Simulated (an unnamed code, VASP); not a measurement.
## Two plane-wave programs on Ti

File INCAR:

```
SYSTEM = Ti
ALGO = Normal ; EDIFF = 1E-6
ENCUT = 500 ; GGA = PE
GGA_COMPAT = .False. ; ISIF = 2
ISMEAR = 0 ; LASPH = .True.
LCHARG = .True. ; LELF = .True.
LREAL = .False. ; LVHAR = .True.
LWAVE = .False. ; NBANDS = 25
NELM = 120 ; PREC = Accurate
SIGMA = 0.15
```

File KPOINTS:

```
k-points
0
Gamma
  12 12 14
  0 0 0
```

Contents of POSCAR:

```
Ti
1.0
    4.5790987804      0.0000000000      0.0000000000
   -2.2895493902      3.9656158702      0.0000000000
    0.0000000000      0.0000000000      2.8317615649
Ti
3
Direct
   -0.0164442838      0.0000000000      0.0000000000
    0.3415554752      0.6666666667      0.4491482610
    0.6748888086      0.3333333333      0.5508517390
```

Input for the unnamed code:

```yaml
crystal:
  lattice:
    - [4.5790987804, 0.0, 0.0]
    - [-2.2895493902, 3.9656158702, 0.0]
    - [0.0, 0.0, 2.8317615649]
  atoms:
    - { symbol: Ti, position: [-0.0164442838, 0.0, 0.0] }
    - { symbol: Ti, position: [0.3415554752, 0.6666666667, 0.449148261] }
    - { symbol: Ti, position: [0.6748888086, 0.3333333333, 0.550851739] }
basis:
  ecutwfc: 520.0
kpoints:
  mp_grid: { grid: [12, 12, 14] }
hamiltonian:
  xc: pbe
  pseudopotentials: { kind: paw, paw: { folder: soft_1 } }
scf:
  occupations: { method: gaussian, width: 0.15 }
output:
  forces: true
  stress: true
  eigenvalues: true
```

Change from the starting cell: mode 4 frozen in at -0.144 Å and mode 5 at -0.075 Å (largest displacements).

Alike in both runs: task single point; functional PBE; k mesh 12 × 12 × 14; occupations gaussian, width 0.15 eV; no spin polarisation.

|  | VASP | unnamed code |
| --- | --- | --- |
| version | VASP 6.6.1 | unnamed code |
| potentials or method | VASP PAW PBE potentials, release 64 (Ti_sv) | scalar-relativistic, plane waves, PAW |
| plane-wave cutoff (eV) | 500 | 520 |
| valence electrons in the cell | 36 | 36 |

|  | VASP | unnamed code | unnamed code less VASP |
| --- | --- | --- | --- |
| gap on the k mesh at the Fermi level (eV) | none | none | - |
| pressure (GPa) | 0.2 | 0.5 | +0.29 |
| traceless stress, the component that is largest in VASP (GPa) | 0.41 | 0.40 | -0.006 |
| rms of the force components (eV/Å) | 0.256 | 0.258 | +0.0022 |

Atom by atom the forces differ by 0.002 eV/Å (rms over components). A gap of «none» marks a metal or a gap that the smearing closes. The functional is the same, so the differences come from potentials, cutoffs and numerics.

Cost of the runs:

|  | unnamed code | VASP |
| --- | --- | --- |
| wall time | 74 s | not given |
| run on | 2 threads | 1 core |
| processor | Arm Neoverse N1 | Intel Xeon 6975P-C (Granite Rapids) |
| launch command | `dft run input.yaml --threads 2 --pin off --max-ram 4096MiB --backend cpu --events-out ev --progress --plain --runs-dir out` | `mpirun -np 1 vasp_std > vasp.out` |

Each time is that of a single run on a shared host, so it is rough. A run may also have computed things that aren't shown. The unnamed code was a development build. These times show the scale of the cost.
